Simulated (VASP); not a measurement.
Na:

```xyz
2
Lattice="4.2800 0.0000 0.0000 0.0000 4.2800 0.0000 0.0000 0.0000 4.2800" Properties=species:S:1:pos:R:3 pbc="T T T"
Na    0.0000    0.0000    0.0000
Na    2.1400    2.1400    2.1400
```

```yaml
Program: VASP 6.6.1
Task: relaxation of cell and atoms
Functional: r2SCAN
Potentials_or_basis: VASP PAW PBE potentials, release 64 (Na_pv)
Cutoff: 600 eV
k_mesh: 10 × 10 × 10
Occupations: fermi-dirac, width 0.05 eV
Spin: no spin polarisation
```

At the start: pressure -0.3 GPa; volume 39.20 Å³/atom.

Question: Where does the relaxation end?

Answer: Over 3 steps the energy falls by 3.0 meV/atom and the volume is 37.42 Å³/atom (-4.5 %); space group Im-3m (No. 229, to 0.1 Å) before and after.

Step by step:
| step | energy change (eV) | largest force (eV/Å) | pressure (GPa) | volume (Å³) |
| --- | --- | --- | --- | --- |
| 1 | 0.0000 | 0.0000 | -0.33 | 78.40 |
| 2 | -0.0019 | 0.0000 | -0.27 | 77.50 |
| 3 | -0.0060 | 0.0000 | -0.09 | 74.84 |

Final structure:
```
Na
1.0
     4.21415    0.00000    0.00000
     0.00000    4.21415    0.00000
     0.00000    0.00000    4.21415
Na
2
Direct
  0.00000 0.00000 0.00000
  0.50000 0.50000 0.50000
```

Caveat: the PAW data sets were made with another functional, which shifts forces and pressure a little.

Timing: the r2SCAN cell relaxation behind this (2 atoms in its input) needed 2.6 min of wall time on one MPI rank of Intel Xeon 6975P-C (Granite Rapids). The command was `mpirun -np 1 vasp_std > vasp.out`. The host was shared with other jobs, which can slow a run.
